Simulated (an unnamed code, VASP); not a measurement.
## Hf: VASP beside the unnamed code

```
Hf
1.0
     3.19670    0.01598    0.01598
    -1.58451    2.76043    0.00585
     0.02529    0.02529    5.05780
Hf
2
Direct
  0.33333 0.66667 0.25000
  0.66667 0.33333 0.75000
```

Change from the starting cell: equal xy, yz and zx shear strains of +1 %.

Alike in both runs: task single point; functional PBEsol; k mesh 13 × 13 × 7; occupations fermi-dirac, width 0.05 eV; no spin polarisation.

|  | VASP | unnamed code |
| --- | --- | --- |
| version | VASP 6.6.1 | unnamed code |
| potentials or method | VASP PAW PBE potentials, release 64 (Hf_pv), cutoff 520 eV | all-electron LAPW, scalar-relativistic |

|  | VASP | unnamed code | unnamed code less VASP |
| --- | --- | --- | --- |
| pressure (GPa) | -4.1 | -3.7 | +0.39 |
| traceless stress, the component that is largest in VASP (GPa) | -0.65 | -0.66 | -0.002 |
| rms of the force components (eV/Å) | 0.014 | 0.014 | +0.0002 |

VASP's potentials were made for PBE, not for PBEsol. Atom by atom the forces differ by 0.000 eV/Å (rms over components). The unnamed code ran all-electron here, and VASP with PAW potentials.

Spin-orbit coupling is off throughout.

Run times:

- unnamed code: 180 s of wall time on 1 thread of an Intel Xeon Platinum 8488C (Sapphire Rapids), started by `dft run input.yaml --threads 1 --pin off --max-ram 3072MiB --backend cpu --events-out ev --progress --plain --runs-dir out`.

Each run was timed once on a shared host, so it is rough. A run may also have computed things that aren't shown. The unnamed code was a development build. These times show the scale of the cost.
